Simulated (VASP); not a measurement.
# Sn2Sb3Te2 (Cmmm) in VASP: single point with PBE

Aim: the single point of Sn2Sb3Te2 with PBE.

Program: VASP 6.6.1. These are calculated values, not measurements. Logs are shortened: lines on timing, memory, paths and dates and some standing lists are left out, and cuts for length are marked.

**1. The cell of the first run**

Symmetry: Cmmm, No. 65, orthorhombic system. Conventional cell: a = 5.790 Å, b = 11.624 Å, c = 9.344 Å, α = 90.00°, β = 90.00°, γ = 90.00°. Sn (site symmetry mm2) has 2 Sb at 3.06 Å and 3 Te at 3.07 to 3.31 Å and 1 Sn at 3.21 Å within 4.0 Å. Within 3.9 Å of Sb (site symmetry m2m) lie 2 Sb at 2.96 Å and 2 Sn at 3.06 Å and 3 Te at 3.21 to 3.89 Å. Sb (site symmetry mmm) has 2 Te at 2.90 Å within 3.8 Å. Te (site symmetry mmm) has 6 Sb at 3.21 to 3.89 Å and 4 Sn at 3.31 Å within 4.2 Å. Within 3.8 Å of Te (site symmetry mmm) lie 2 Sb at 2.90 Å and 2 Sn at 3.07 Å.

The cell was generated, and may not be a known phase.

**2. Single point, PBE**

The input, INCAR:

```
ALGO = Normal
EDIFF = 1E-6
ENCUT = 500
GGA = PE
GGA_COMPAT = F
ISIF = 2
ISMEAR = 0
LASPH = T
LCHARG = F
LREAL = F
LWAVE = F
NBANDS = 36
NELM = 120
PREC = Accurate
SIGMA = 0.2
```

The input, KPOINTS:

```
k-points
0
Gamma
  3 3 2
```

The input, POSCAR:

```
Sn2Sb3Te2
1.0
    2.8951998930     -5.8120731196      0.0000000000
    2.8951998930      5.8120731196      0.0000000000
    0.0000000000      0.0000000000      9.3439731533
Sn Sb Te
2 3 2
Direct
    0.0000000000      0.0000000000      0.1715682124
    0.0000000000      0.0000000000      0.8284317876
    0.7761730984      0.2238269016      0.0000000000
    0.2238269016      0.7761730984      0.0000000000
    0.5000000000      0.5000000000      0.5000000000
    0.5000000000      0.5000000000      0.0000000000
    0.0000000000      0.0000000000      0.5000000000
```

Potentials or basis: VASP PAW PBE potentials, release 64 (Sn_d, Sb, Te).

Launch:

```console
$ cat potpaw_PBE.64/Sn_d/POTCAR potpaw_PBE.64/Sb/POTCAR potpaw_PBE.64/Te/POTCAR > POTCAR
$ mpirun -np 1 vasp_std > vasp.out
```

OUTCAR:

```text
EDIFF = 1E-6
   ENCUT = 500
   GGA = PE
   ISIF = 2
   ISMEAR = 0
   LASPH = T
   LREAL = F
   NELM = 120
   PREC = Accurate

 ion  position               nearest neighbor table
   1  0.000  0.000  0.172-   3 3.06   4 3.06   7 3.07   2 3.21   6 3.31   6 3.31
   2  0.000  0.000  0.828-   3 3.06   4 3.06   7 3.07   1 3.21   6 3.31   6 3.31
   3  0.776  0.224  0.000-   4 2.96   4 2.96   2 3.06   1 3.06   6 3.21
   4  0.224  0.776  0.000-   3 2.96   3 2.96   2 3.06   1 3.06   6 3.21
   5  0.500  0.500  0.500-   7 2.90   7 2.90
   6  0.500  0.500  0.000-   3 3.21   4 3.21   1 3.31   2 3.31   1 3.31   2 3.31
   7  0.000  0.000  0.500-   5 2.90   5 2.90   1 3.07   2 3.07

  LATTYP: Found a base centered orthorhombic cell.
 ALAT       =     5.7903997860
 B/A-ratio  =     2.0074859541
 C/A-ratio  =     1.6137008667

  Lattice vectors:

 A1 = (   2.8951998930,  -5.8120731196,   0.0000000000)
 A2 = (   2.8951998930,   5.8120731196,   0.0000000000)
 A3 = (   0.0000000000,   0.0000000000,   9.3439731533)

Analysis of symmetry for initial positions (statically):
=====================================================================
 Subroutine PRICEL returns:
 Original cell was already a primitive cell.

 Routine SETGRP: Setting up the symmetry group for a
 base centered orthorhombic supercell.

 Subroutine GETGRP returns: Found  8 space group operations
 (whereof  8 operations were pure point group operations)
 out of a pool of  8 trial point group operations.

The static configuration has the point symmetry D_2h.

Analysis of symmetry for dynamics (positions and initial velocities):
=====================================================================
 Subroutine PRICEL returns:
 Original cell was already a primitive cell.

 Routine SETGRP: Setting up the symmetry group for a
 base centered orthorhombic supercell.

 Subroutine GETGRP returns: Found  8 space group operations
 (whereof  8 operations were pure point group operations)
 out of a pool of  8 trial point group operations.

The dynamic configuration has the point symmetry D_2h.

 Subroutine INISYM returns: Found  8 space group operations
 (whereof  8 operations are pure point group operations),
 and found     1 'primitive' translations

----------------------------------------------------------------------------------------

                                     Primitive cell

  volume of cell :     314.4642

  direct lattice vectors                    reciprocal lattice vectors
     2.895199893 -5.812073120  0.000000000     0.172699647 -0.086027823  0.000000000
     2.895199893  5.812073120  0.000000000     0.172699647  0.086027823  0.000000000
     0.000000000  0.000000000  9.343973153     0.000000000  0.000000000  0.107020855

  length of vectors
     6.493256222  6.493256222  9.343973153     0.192940287  0.192940287  0.107020855

  position of ions in fractional coordinates (direct lattice)
     0.000000000  0.000000000  0.171568212
     0.000000000  0.000000000  0.828431788
     0.776173098  0.223826902  0.000000000
     0.223826902  0.776173098  0.000000000
     0.500000000  0.500000000  0.500000000
     0.500000000  0.500000000  0.000000000
     0.000000000  0.000000000  0.500000000

  ion indices of the primitive-cell ions
   primitive index   ion index
                 1           1
                 2           2
                 3           3
                 4           4
                 5           5
                 6           6
                 7           7

----------------------------------------------------------------------------------------

 KPOINTS: k-points

Automatic generation of k-mesh.
 Grid dimensions read from file:
 generate k-points for:    3    3    2

 Generating k-lattice:

  Cartesian coordinates                     Fractional coordinates (reciprocal lattice)
     0.057566549 -0.028675941  0.000000000     0.333333333  0.000000000  0.000000000
     0.057566549  0.028675941  0.000000000     0.000000000  0.333333333  0.000000000
     0.000000000  0.000000000  0.053510428     0.000000000  0.000000000  0.500000000

  Length of vectors
     0.064313429  0.064313429  0.053510428

  Shift w.r.t. Gamma in fractional coordinates (k-lattice)
     0.000000000  0.000000000  0.000000000

 Subroutine IBZKPT returns following result:
 ===========================================

 Found      8 irreducible k-points:

 Following reciprocal coordinates:
            Coordinates               Weight
  0.000000  0.000000  0.000000      1.000000
  0.333333 -0.000000  0.000000      4.000000
  0.333333  0.333333  0.000000      2.000000
 -0.333333  0.333333  0.000000      2.000000
  0.000000  0.000000  0.500000      1.000000
  0.333333 -0.000000  0.500000      4.000000
  0.333333  0.333333  0.500000      2.000000
 -0.333333  0.333333  0.500000      2.000000
   k-points           NKPTS =      8   k-points in BZ     NKDIM =      8   number of bands    NBANDS=     36
   number of dos      NEDOS =    301   number of ions     NIONS =      7
   total plane-waves  NPLWV = 161280
   dimension x,y,z NGX =    48 NGY =   48 NGZ =   70
   dimension x,y,z NGXF=    96 NGYF=   96 NGZF=  140
   ions per type =               2   3   2
   NGX,Y,Z   is equivalent  to a cutoff of  12.29, 12.29, 12.45 a.u.
   NGXF,Y,Z  is equivalent  to a cutoff of  24.58, 24.58, 24.91 a.u.
 SYSTEM =  unknown system
   PREC   = accura    normal or accurate (medium, high low for compatibility)
   ISTART =      0    job   : 0-new  1-cont  2-samecut
   ICHARG =      2    charge: 1-file 2-atom 10-const
   ISPIN  =      1    spin polarized calculation?
   LNONCOLLINEAR =      F non collinear calculations
   LSORBIT =      F    spin-orbit coupling
   LASPH  =      T    aspherical Exc in radial PAW
   ENCUT  =  500.0 eV  36.75 Ry    6.06 a.u.  11.84 11.84 17.04*2*pi/ulx,y,z
   NELM   =    120;   NELMIN=  2; NELMDL= -5     # of ELM steps
   EDIFF  = 0.1E-05   stopping-criterion for ELM
   LREAL  =      F    real-space projection
   EDIFFG = 0.1E-04   stopping-criterion for IOM
   NSW    =      0    number of steps for IOM
   IBRION =     -1    ionic relax: 0-MD 1-quasi-New 2-CG
   NFREE  =      0    steps in history (QN), initial steepest desc. (CG)
   ISIF   =      2    stress and relaxation
   ISYM   =      2    0-nonsym 1-usesym 2-fastsym
   POTIM  = 0.5000    time-step for ionic-motion
   TEBEG  =    0.0;   TEEND  =   0.0 temperature during run
   PSTRESS=    0.0 pullay stress
   NELECT =      55.0000    total number of electrons
   NUPDOWN=      -1.0000    fix difference up-down
   EMIN   =  10.00;   EMAX   =-10.00  energy-range for DOS
   EFERMI =   0.00;   METHOD = LEGACY
   ISMEAR =     0;   SIGMA  =   0.20  broadening in eV -4-tet -1-fermi 0-gaus
   EFERMI_NEDOS =   21; number of points for ismear=-14 and -15
   IALGO  =     38    algorithm
   IMIX   =      4    mixing-type and parameters
     AMIX     =   0.40;   BMIX     =  1.00
     AMIX_MAG =   1.60;   BMIX_MAG =  1.00
  volume/ion in A,a.u.               =      44.92       303.16
  Fermi-wavevector in a.u.,A,eV,Ry     =   0.915529  1.730098 11.404307  0.838193
  Thomas-Fermi vector in A             =   2.040281
   LORBIT       =      0    0 simple, 1 ext, 2 COOP (PROOUT), +10 PAW based schemes
   GGA     = PE    functional components
   LHFCALC =     F    Hartree Fock is set to
   AEXX    =    0.0000 exact exchange contribution
   IVDW    =     0    specifies the selected vdW correction
   LEPSILON=     F    determine dielectric tensor
   LRPA    =     F    only Hartree local field effects (RPA)
 non-spin polarized calculation
 Gauss-broadening in eV      SIGMA  =   0.20
  energy-cutoff  :      500.00
  volume of cell :      314.46
 maximum number of plane-waves:      8004
   NGX = 23   NGY = 23   NGZ = 35

 number of electron      55.0000019 magnetization

 Free energy of the ion-electron system (eV)
  ---------------------------------------------------
  ext. energy  EPLUGINS =         0.00000000
  ---------------------------------------------------
  free energy    TOTEN  =       -24.47160371 eV

  energy without entropy =      -24.33104974  energy(sigma->0) =      -24.40132672

 E-fermi :   3.1234     XC(G=0):  -7.5099

 val. band max:        3.1105797578   @ k =   0.3333  -0.0000   0.5000
 cond. band min:       3.1512321100   @ k =   0.3333   0.3333   0.0000
 fundamental gap:      0.0406523523
 Fermi energy:         3.1233601315

 k-point     1 :       0.0000    0.0000    0.0000
  band No.  band energies     occupation
      1     -18.5963      2.00000
      2     -18.5600      2.00000
      3     -18.5358      2.00000
      4     -18.5178      2.00000
      5     -18.5071      2.00000
      6     -18.5024      2.00000
[... 28 lines left out ...]
     35       6.6227      0.00000
     36       7.1621      0.00000

 k-point     2 :       0.3333   -0.0000    0.0000
  band No.  band energies     occupation
      1     -18.5959      2.00000
      2     -18.5605      2.00000
      3     -18.5353      2.00000
      4     -18.5180      2.00000
      5     -18.5071      2.00000
      6     -18.5024      2.00000
[... 28 lines left out ...]
     35       6.1142      0.00000
     36       6.5718      0.00000

 k-point     3 :       0.3333    0.3333    0.0000
  band No.  band energies     occupation
      1     -18.5959      2.00000
      2     -18.5605      2.00000
      3     -18.5353      2.00000
      4     -18.5180      2.00000
      5     -18.5071      2.00000
      6     -18.5024      2.00000
[... 28 lines left out ...]
     35       5.8029      0.00000
     36       6.0343      0.00000

 k-point     4 :      -0.3333    0.3333    0.0000
  band No.  band energies     occupation
      1     -18.5963      2.00000
      2     -18.5600      2.00000
      3     -18.5358      2.00000
      4     -18.5179      2.00000
      5     -18.5070      2.00000
      6     -18.5024      2.00000
[... 28 lines left out ...]
     35       6.5539      0.00000
     36       6.6892      0.00000

 k-point     5 :       0.0000    0.0000    0.5000
  band No.  band energies     occupation
      1     -18.5959      2.00000
      2     -18.5599      2.00000
      3     -18.5359      2.00000
      4     -18.5180      2.00000
      5     -18.5071      2.00000
      6     -18.5024      2.00000
[... 28 lines left out ...]
     35       6.4496      0.00000
     36       6.5710      0.00000

 k-point     6 :       0.3333   -0.0000    0.5000
  band No.  band energies     occupation
      1     -18.5955      2.00000
      2     -18.5603      2.00000
      3     -18.5354      2.00000
      4     -18.5182      2.00000
      5     -18.5071      2.00000
      6     -18.5024      2.00000
[... 28 lines left out ...]
     35       6.0117      0.00000
     36       6.3334      0.00000

 k-point     7 :       0.3333    0.3333    0.5000
  band No.  band energies     occupation
      1     -18.5955      2.00000
      2     -18.5603      2.00000
      3     -18.5354      2.00000
      4     -18.5181      2.00000
      5     -18.5071      2.00000
      6     -18.5024      2.00000
[... 28 lines left out ...]
     35       5.8085      0.00000
     36       6.0341      0.00000

 k-point     8 :      -0.3333    0.3333    0.5000
  band No.  band energies     occupation
      1     -18.5959      2.00000
      2     -18.5599      2.00000
      3     -18.5359      2.00000
      4     -18.5180      2.00000
      5     -18.5070      2.00000
      6     -18.5024      2.00000
[... 28 lines left out ...]
     35       6.2794      0.00000
     36       6.4322      0.00000

------------------------ aborting loop because EDIFF is reached ----------------------------------------

  FORCE on cell =-STRESS in cart. coord.  units (eV):
  Direction    XX          YY          ZZ          XY          YZ          ZX
  --------------------------------------------------------------------------------------
  -------------------------------------------------------------------------------------
  Total       -0.5717826      0.8342832     -0.1920963      0.0000000      0.0000000      0.0000000
  in kB       -2.9132003      4.2506256     -0.9787197      0.0000000      0.0000000      0.0000000
  external PRESSURE =       0.1195686 kB  Pullay stress =       0.0000000 kB

 VOLUME and BASIS-vectors are now :
 -----------------------------------------------------------------------------
  energy-cutoff  :      500.00
  volume of cell :      314.46
      direct lattice vectors                 reciprocal lattice vectors
     2.895199893 -5.812073120  0.000000000     0.172699647 -0.086027823  0.000000000
     2.895199893  5.812073120  0.000000000     0.172699647  0.086027823  0.000000000
     0.000000000  0.000000000  9.343973153     0.000000000  0.000000000  0.107020855

 POSITION                                       TOTAL-FORCE (eV/Angst)
 -----------------------------------------------------------------------------------
      0.00000      0.00000      1.60313        -0.000000      0.000000      0.041309
      0.00000      0.00000      7.74084         0.000000      0.000000     -0.041309
      2.89520     -3.21028      0.00000         0.000000     -0.016371      0.000000
      2.89520      3.21028      0.00000         0.000000      0.016371     -0.000000
      2.89520      0.00000      4.67199         0.000000      0.000000     -0.000000
      2.89520      0.00000      0.00000        -0.000000      0.000000     -0.000000
      0.00000      0.00000      4.67199         0.000000      0.000000     -0.000000
 -----------------------------------------------------------------------------------
    total drift:                               -0.000000      0.000000      0.000000

  FREE ENERGIE OF THE ION-ELECTRON SYSTEM (eV)
  ---------------------------------------------------
  free  energy   TOTEN  =       -24.4716037051 eV

  energy  without entropy=      -24.3310497414  energy(sigma->0) =      -24.40132672
```

It took 3.5 min on 1 thread of Intel Xeon 8481C, shared host; peak memory 0.44 GiB.

What came out:

* Free energy: -24.4716 eV
* Pressure: 0.0 GPa
* Largest force: 0.041 eV/Å
* Band gap on the k mesh: zero (an odd number of electrons rules out a gap without spin polarisation)

Forces on the atoms (eV/Å):
```
Sn   0.000  0.000  0.041
Sn   0.000  0.000 -0.041
Sb   0.000 -0.016  0.000
Sb   0.000  0.016  0.000
Sb   0.000  0.000  0.000
Te   0.000  0.000  0.000
Te   0.000  0.000  0.000
```

Caveat: the k points lie up to 0.40 Å⁻¹ apart, too coarse for converged energies and pressures of a metal; spin-orbit coupling is left out, which moves the levels of the heavy elements; an odd number of electrons without spin polarisation forces a metal; a magnetic or distorted state may lie lower.

The gap in the log of VASP goes by the Fermi energy; the results here count the filled bands.